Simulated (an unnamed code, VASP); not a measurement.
# YbB2 in VASP and in the unnamed code

```
Yb B
1.0
     3.25030    0.00000    0.00000
    -1.62515    2.81484    0.00000
     0.00000    0.00000    3.73150
Yb B
1 2
Direct
  0.00000 0.00000 0.00000
  0.33333 0.66667 0.50000
  0.66667 0.33333 0.50000
```

Alike in both runs: task single point; functional LDA; k mesh 7 × 7 × 6; occupations fermi-dirac, width 0.3 eV; no spin polarisation.

|  | VASP | unnamed code |
| --- | --- | --- |
| version | VASP 6.6.1 | unnamed code |
| potentials or method | VASP PAW PBE potentials, release 64 (Yb, B), cutoff 600 eV | plane waves, PAW |
| valence electrons in the cell | 30 | 30 |

The unnamed code gave:

```
pressure (GPa)                                                : -6.8
traceless stress, the component that is largest in VASP (GPa) : 4.53
```

Which values does VASP return?

Pressure (GPa): -6.3; traceless stress, the component that is largest in VASP (GPa): 4.61.

VASP's potentials were made for PBE, not for LDA. LDA's correlation is that of Perdew and Zunger in VASP and of Perdew and Wang (1992) in the unnamed code.

Neither program's run includes spin-orbit coupling.
